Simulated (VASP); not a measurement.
# HfO2 (Fm-3m) in VASP: further runs

HfO2 is run at these levels: r2SCAN+rVV10; tasks: single point.

All numbers are computed with VASP 6.6.1; they aren't measurements. Logs are shortened: lines on timing, memory, paths and dates and some standing lists are left out, and cuts for length are marked.

**1. The cell of the first run**

Symmetry: Fm-3m, No. 225, cubic system. The conventional cell has a = 5.047 Å, b = 5.047 Å, c = 5.047 Å, α = 90.00°, β = 90.00°, γ = 90.00°. Within 2.9 Å of Hf (site symmetry m-3m) lie 8 O at 2.19 Å. Within 2.9 Å of O (site symmetry -43m) lie 4 Hf at 2.19 Å and 6 O at 2.52 Å.

**2. Single point, r2SCAN+rVV10**

POSCAR

```
HfO2
1.0
    0.0000000000      2.5237004772      2.5237004772
    2.5237004772      0.0000000000      2.5237004772
    2.5237004772      2.5237004772      0.0000000000
Hf O
1 2
Direct
    0.0000000000      0.0000000000      0.0000000000
    0.2500000000      0.2500000000      0.2500000000
    0.7500000000      0.7500000000      0.7500000000
```

INCAR.step1

```
ALGO = Normal
EDIFF = 1E-5
ENCUT = 660
GGA = PE
GGA_COMPAT = F
ISMEAR = 0
LASPH = T
LCHARG = F
LREAL = F
LWAVE = T
NBANDS = 18
NELM = 120
PREC = Accurate
SIGMA = 0.02
```

INCAR.step2

```
ALGO = Normal
BPARAM = 11.95
CPARAM = 0.0093
EDIFF = 1E-6
ENCUT = 660
GGA_COMPAT = F
ISIF = 2
ISMEAR = 0
ISTART = 1
IVDW_NL = 2
LASPH = T
LCHARG = T
LELF = T
LMIXTAU = T
LREAL = F
LUSE_VDW = T
LVHAR = T
LWAVE = F
METAGGA = R2SCAN
NBANDS = 18
NELM = 120
PREC = Accurate
SIGMA = 0.02
```

KPOINTS

```
k-points
0
Gamma
  8 8 8
```

Potentials or basis: VASP PAW PBE potentials, release 64 (Hf_pv, O).

On the command line:

```console
cat potpaw_PBE.64/Hf_pv/POTCAR potpaw_PBE.64/O/POTCAR > POTCAR
cp INCAR.step1 INCAR
mpirun -np 1 vasp_std > vasp.out
cp INCAR.step2 INCAR
mpirun -np 1 vasp_std > vasp.out
```

OUTCAR:

```text
BPARAM = 11.95
   EDIFF = 1E-6
   ENCUT = 660
   ISIF = 2
   ISMEAR = 0
   ISTART = 1
   IVDW_NL = 2
   LASPH = T
   LREAL = F
   METAGGA = R2SCAN
   NELM = 120
   PREC = Accurate

 ion  position               nearest neighbor table
   1  0.000  0.000  0.000-   3 2.19   3 2.19   3 2.19   2 2.19   2 2.19   2 2.19   3 2.19   2 2.19

   2  0.250  0.250  0.250-   1 2.19   1 2.19   1 2.19   1 2.19
   3  0.750  0.750  0.750-   1 2.19   1 2.19   1 2.19   1 2.19

  LATTYP: Found a face centered cubic cell.
 ALAT       =     5.0474009544

  Lattice vectors:

 A1 = (   0.0000000000,   2.5237004772,   2.5237004772)
 A2 = (   2.5237004772,   0.0000000000,   2.5237004772)
 A3 = (   2.5237004772,   2.5237004772,   0.0000000000)

Analysis of symmetry for initial positions (statically):
=====================================================================
 Subroutine PRICEL returns:
 Original cell was already a primitive cell.

 Routine SETGRP: Setting up the symmetry group for a
 face centered cubic supercell.

 Subroutine GETGRP returns: Found 48 space group operations
 (whereof 48 operations were pure point group operations)
 out of a pool of 48 trial point group operations.

The static configuration has the point symmetry O_h .

Analysis of symmetry for dynamics (positions and initial velocities):
=====================================================================
 Subroutine PRICEL returns:
 Original cell was already a primitive cell.

 Routine SETGRP: Setting up the symmetry group for a
 face centered cubic supercell.

 Subroutine GETGRP returns: Found 48 space group operations
 (whereof 48 operations were pure point group operations)
 out of a pool of 48 trial point group operations.

The dynamic configuration has the point symmetry O_h .

 Subroutine INISYM returns: Found 48 space group operations
 (whereof 48 operations are pure point group operations),
 and found     1 'primitive' translations

----------------------------------------------------------------------------------------

                                     Primitive cell

  volume of cell :      32.1472

  direct lattice vectors                    reciprocal lattice vectors
     0.000000000  2.523700477  2.523700477    -0.198121768  0.198121768  0.198121768
     2.523700477  0.000000000  2.523700477     0.198121768 -0.198121768  0.198121768
     2.523700477  2.523700477  0.000000000     0.198121768  0.198121768 -0.198121768

  length of vectors
     3.569051442  3.569051442  3.569051442     0.343156968  0.343156968  0.343156968

  position of ions in fractional coordinates (direct lattice)
     0.000000000  0.000000000  0.000000000
     0.250000000  0.250000000  0.250000000
     0.750000000  0.750000000  0.750000000

  ion indices of the primitive-cell ions
   primitive index   ion index
                 1           1
                 2           2
                 3           3

----------------------------------------------------------------------------------------

 KPOINTS: k-points

Automatic generation of k-mesh.
 Grid dimensions read from file:
 generate k-points for:    8    8    8

 Generating k-lattice:

  Cartesian coordinates                     Fractional coordinates (reciprocal lattice)
    -0.024765221  0.024765221  0.024765221     0.125000000  0.000000000  0.000000000
     0.024765221 -0.024765221  0.024765221     0.000000000  0.125000000  0.000000000
     0.024765221  0.024765221 -0.024765221     0.000000000  0.000000000  0.125000000

  Length of vectors
     0.042894621  0.042894621  0.042894621

  Shift w.r.t. Gamma in fractional coordinates (k-lattice)
     0.000000000  0.000000000  0.000000000

 Subroutine IBZKPT returns following result:
 ===========================================

 Found     29 irreducible k-points:

 Following reciprocal coordinates:
            Coordinates               Weight
  0.000000  0.000000  0.000000      1.000000
  0.125000  0.000000  0.000000      8.000000
  0.250000  0.000000  0.000000      8.000000
  0.375000  0.000000  0.000000      8.000000
  0.500000  0.000000  0.000000      4.000000
  0.125000  0.125000  0.000000      6.000000
[... 16 lines left out ...]
  0.500000  0.250000  0.125000     48.000000
 -0.375000  0.250000  0.125000     24.000000
 [... further k-points ...]
   k-points           NKPTS =     29   k-points in BZ     NKDIM =     29   number of bands    NBANDS=     18
   number of dos      NEDOS =    301   number of ions     NIONS =      3
   total plane-waves  NPLWV =  27000
   dimension x,y,z NGX =    30 NGY =   30 NGZ =   30
   dimension x,y,z NGXF=    60 NGYF=   60 NGZF=   60
   ions per type =               1   2
   NGX,Y,Z   is equivalent  to a cutoff of  13.97, 13.97, 13.97 a.u.
   NGXF,Y,Z  is equivalent  to a cutoff of  27.95, 27.95, 27.95 a.u.
 SYSTEM =  unknown system
   PREC   = accura    normal or accurate (medium, high low for compatibility)
   ISTART =      1    job   : 0-new  1-cont  2-samecut
   ICHARG =      0    charge: 1-file 2-atom 10-const
   ISPIN  =      1    spin polarized calculation?
   LNONCOLLINEAR =      F non collinear calculations
   LSORBIT =      F    spin-orbit coupling
   LASPH  =      T    aspherical Exc in radial PAW
   ENCUT  =  660.0 eV  48.51 Ry    6.96 a.u.   7.48  7.48  7.48*2*pi/ulx,y,z
   NELM   =    120;   NELMIN=  2; NELMDL=  0     # of ELM steps
   EDIFF  = 0.1E-05   stopping-criterion for ELM
   LREAL  =      F    real-space projection
   EDIFFG = 0.1E-04   stopping-criterion for IOM
   NSW    =      0    number of steps for IOM
   IBRION =     -1    ionic relax: 0-MD 1-quasi-New 2-CG
   NFREE  =      0    steps in history (QN), initial steepest desc. (CG)
   ISIF   =      2    stress and relaxation
   ISYM   =      2    0-nonsym 1-usesym 2-fastsym
   POTIM  = 0.5000    time-step for ionic-motion
   TEBEG  =    0.0;   TEEND  =   0.0 temperature during run
   PSTRESS=    0.0 pullay stress
   NELECT =      22.0000    total number of electrons
   NUPDOWN=      -1.0000    fix difference up-down
   EMIN   =  10.00;   EMAX   =-10.00  energy-range for DOS
   EFERMI =   0.00;   METHOD = LEGACY
   ISMEAR =     0;   SIGMA  =   0.02  broadening in eV -4-tet -1-fermi 0-gaus
   EFERMI_NEDOS =   21; number of points for ismear=-14 and -15
   IALGO  =     38    algorithm
   IMIX   =      4    mixing-type and parameters
     AMIX     =   0.40;   BMIX     =  1.00
     AMIX_MAG =   1.60;   BMIX_MAG =  1.00
  volume/ion in A,a.u.               =      10.72        72.31
  Fermi-wavevector in a.u.,A,eV,Ry     =   1.442673  2.726257 28.317881  2.081306
  Thomas-Fermi vector in A             =   2.561167
   LORBIT       =      0    0 simple, 1 ext, 2 COOP (PROOUT), +10 PAW based schemes
   METAGGA = R2SCAN    functional components
   LHFCALC =     F    Hartree Fock is set to
   AEXX    =    0.0000 exact exchange contribution
   IVDW_NL    =     2    kernel type
   BPARAM     =11.9500
   IVDW    =     0    specifies the selected vdW correction
   LEPSILON=     F    determine dielectric tensor
   LRPA    =     F    only Hartree local field effects (RPA)
 non-spin polarized calculation
 Gauss-broadening in eV      SIGMA  =   0.02
  energy-cutoff  :      660.00
  volume of cell :       32.15
 maximum number of plane-waves:      1254
 NGX is ok and might be reduce to    30
   NGX = 15   NGY = 15   NGZ = 15

 number of electron      21.9999999 magnetization

 Free energy of the ion-electron system (eV)
  ---------------------------------------------------
  ext. energy  EPLUGINS =         0.00000000
  ---------------------------------------------------
  free energy    TOTEN  =       -68.08231151 eV

  energy without entropy =      -68.08231151  energy(sigma->0) =      -68.08231151

 E-fermi :   4.2158     XC(G=0): -12.7128

 val. band max:        4.0091369660   @ k =   0.5000   0.5000   0.0000
 cond. band min:       8.3102139560   @ k =   0.5000   0.5000   0.0000
 fundamental gap:      4.3010769900
 Fermi energy:         4.2157976353

 k-point     1 :       0.0000    0.0000    0.0000
  band No.  band energies     occupation
      1     -26.5540      2.00000
      2     -26.5540      2.00000
      3     -26.5540      2.00000
      4     -15.8080      2.00000
      5     -12.7321      2.00000
      6      -1.5221      2.00000
[... 10 lines left out ...]
     17      15.1955      0.00000
     18      16.7950      0.00000

 k-point     2 :       0.1250    0.0000    0.0000
  band No.  band energies     occupation
      1     -26.6285      2.00000
      2     -26.5617      2.00000
      3     -26.5617      2.00000
      4     -15.5920      2.00000
      5     -12.9044      2.00000
      6      -1.3665      2.00000
[... 10 lines left out ...]
     17      14.9096      0.00000
     18      16.7937      0.00000

 k-point     3 :       0.2500    0.0000    0.0000
  band No.  band energies     occupation
      1     -26.8005      2.00000
      2     -26.5804      2.00000
      3     -26.5804      2.00000
      4     -15.0856      2.00000
      5     -13.2507      2.00000
      6      -0.9799      2.00000
[... 10 lines left out ...]
     17      14.4092      0.00000
     18      16.7873      0.00000

 k-point     4 :       0.3750    0.0000    0.0000
  band No.  band energies     occupation
      1     -26.9628      2.00000
      2     -26.5989      2.00000
      3     -26.5989      2.00000
      4     -14.6665      2.00000
      5     -13.4372      2.00000
      6      -0.5898      2.00000
[... 375 lines left out ...]
      4     -14.6495      2.00000
      5     -13.5141      2.00000
      6      -0.9897      2.00000
[... 10 lines left out ...]
     17      14.6296      0.00000
     18      16.7895      0.00000

 k-point    23 :       0.5000    0.2500    0.1250
  band No.  band energies     occupation
      1     -26.9323      2.00000
      2     -26.7190      2.00000
      3     -26.6252      2.00000
      4     -14.2674      2.00000
      5     -13.6608      2.00000
      6      -0.9849      2.00000
[... 10 lines left out ...]
     17      15.4719      0.00000
     18      16.7867      0.00000

 k-point    24 :      -0.3750    0.2500    0.1250
  band No.  band energies     occupation
      1     -26.9625      2.00000
      2     -26.7441      2.00000
      3     -26.6355      2.00000
      4     -14.1938      2.00000
      5     -13.6208      2.00000
      6      -0.9875      2.00000
[... 10 lines left out ...]
     17      15.5814      0.00000
     18      16.7852      0.00000

 [... further k-points ...]

------------------------ aborting loop because EDIFF is reached ----------------------------------------

  FORCE on cell =-STRESS in cart. coord.  units (eV):
  Direction    XX          YY          ZZ          XY          YZ          ZX
  --------------------------------------------------------------------------------------
  -------------------------------------------------------------------------------------
  Total       -0.7995177     -0.7995177     -0.7995177      0.0000000     -0.0000000      0.0000000
  in kB      -39.8469623    -39.8469623    -39.8469623      0.0000000     -0.0000000      0.0000000
  external PRESSURE =     -39.8469623 kB  Pullay stress =       0.0000000 kB

 VOLUME and BASIS-vectors are now :
 -----------------------------------------------------------------------------
  energy-cutoff  :      660.00
  volume of cell :       32.15
      direct lattice vectors                 reciprocal lattice vectors
     0.000000000  2.523700477  2.523700477    -0.198121768  0.198121768  0.198121768
     2.523700477  0.000000000  2.523700477     0.198121768 -0.198121768  0.198121768
     2.523700477  2.523700477  0.000000000     0.198121768  0.198121768 -0.198121768

 POSITION                                       TOTAL-FORCE (eV/Angst)
 -----------------------------------------------------------------------------------
      0.00000      0.00000      0.00000         0.000000     -0.000000      0.000000
      1.26185      1.26185      1.26185         0.000000     -0.000000      0.000000
      3.78555      3.78555      3.78555        -0.000000      0.000000     -0.000000
 -----------------------------------------------------------------------------------
    total drift:                                0.000000     -0.000000      0.000000

  FREE ENERGIE OF THE ION-ELECTRON SYSTEM (eV)
  ---------------------------------------------------
  free  energy   TOTEN  =       -68.0823115051 eV

  energy  without entropy=      -68.0823115051  energy(sigma->0) =      -68.08231151
```

Wall time 2.4 min (1 thread of Intel Xeon 8481C, shared host); peak memory 0.29 GiB.

What came out:

| Item | Value |
| --- | --- |
| Free energy | -68.0823 eV |
| Pressure | -4.0 GPa |
| Band gap on the k mesh | 4.30 eV |

Levels at points of the mesh, in eV from the valence-band top:
```csv
k point,band 8,band 9,band 10,band 11,band 12,band 13,band 14,band 15
"(0.00, 0.00, 0.00)",-5.53,-0.65,-0.65,-0.65,4.43,4.43,6.48,11.19
"(0.50, 0.00, 0.00)",-3.10,-2.85,-1.91,-1.91,5.14,5.14,7.63,9.55
"(0.50, 0.50, 0.00)",-3.62,-1.58,-1.58,0.00,4.30,6.08,7.30,8.80
```

Caveat: the cell stands under tension; the PAW data sets were made with another functional, which shifts forces and pressure a little; spin-orbit coupling is left out, which moves the levels of the heavy elements.

(Part 1 of 2 ends here.)
